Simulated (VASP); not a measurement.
**InGaTe3: relaxation of cell and atoms with PBE**

InGaTe3:

```
CELL_PARAMETERS angstrom
3.30981 1.91092 4.53558
-3.30981 1.91092 4.53558
0.00000 -3.82184 4.53558
ATOMIC_POSITIONS crystal
In 0.50000 0.50000 0.50000
Ga 0.00000 0.00000 0.00000
Te 0.50000 0.50000 0.00000
Te 0.00000 0.50000 0.50000
Te 0.50000 0.00000 0.50000
```

The cell was generated, and may not be a known phase.

```
Program                : VASP 6.6.1
Task                   : relaxation of cell and atoms
Functional             : PBE
Potentials or basis    : VASP PAW PBE potentials, release 64 (In_d, Ga_d, Te)
Cutoff                 : 600 eV
k mesh                 : 3 × 3 × 3
Occupations            : gaussian, width 0.1 eV
Spin                   : no spin polarisation
Dipole correction      : no
Further INCAR settings : ALGO = Normal; EDIFF = 1e-07; IBRION = 2; EDIFFG = -0.04; NSW = 90; ISIF = 3
```

The relaxed volume is 37.49 Å³/atom, the relaxed cell is a = 6.031 Å, b = 6.031 Å, c = 6.031 Å, α = 70.06°, β = 70.06°, γ = 70.06° and the space group after relaxing (to 0.1 Å) is R-3m (No. 166). The energy gained by relaxing is 37.4 meV/atom, the ionic steps are 6 and the pressure after relaxing is 0.0 GPa. The band gap on the k mesh is zero (bands 22 and 23 overlap by 0.87 eV).

Stress tensor (GPa, compression positive):
```
 0.03  0.00  0.00
 0.00  0.03  0.00
 0.00  0.00 -0.15
```

The path:
| step | energy change (eV) | largest force (eV/Å) | pressure (GPa) | volume (Å³) |
| --- | --- | --- | --- | --- |
| 1 | 0.0000 | 0.0000 | 3.36 | 172.12 |
| 2 | -0.1769 | 0.0000 | -0.37 | 190.70 |
| 3 | -0.1786 | 0.0000 | -0.09 | 188.84 |
| 4 | -0.1786 | 0.0000 | -0.14 | 189.19 |
| 5 | -0.1818 | 0.0000 | -0.12 | 188.74 |
| 6 | -0.1869 | 0.0000 | -0.03 | 187.47 |

Final structure:
```
CELL_PARAMETERS angstrom
3.46171 1.99862 4.51613
-3.46171 1.99862 4.51613
0.00000 -3.99724 4.51613
ATOMIC_POSITIONS crystal
In 0.50000 0.50000 0.50000
Ga 0.00000 0.00000 0.00000
Te 0.50000 0.50000 0.00000
Te 0.00000 0.50000 0.50000
Te 0.50000 0.00000 0.50000
```

Levels at points of the mesh, in eV from the Fermi level:
| k point | band 19 | band 20 | band 21 | band 22 | band 23 | band 24 | band 25 | band 26 |
| --- | --- | --- | --- | --- | --- | --- | --- | --- |
| (0.00, 0.00, 0.00) | -2.55 | -2.16 | -2.16 | 0.73 | 1.11 | 1.11 | 1.93 | 3.54 |

Wall time 110 s on 1 thread of Intel(R) Xeon(R) 6975P-C (Granite Rapids), with other jobs on the host, peak memory 0.36 GiB.

Caveat: the k points lie up to 0.38 Å⁻¹ apart in the final cell, too coarse for converged energies and pressures of a metal; spin-orbit coupling is left out, which moves the levels of the heavy elements.
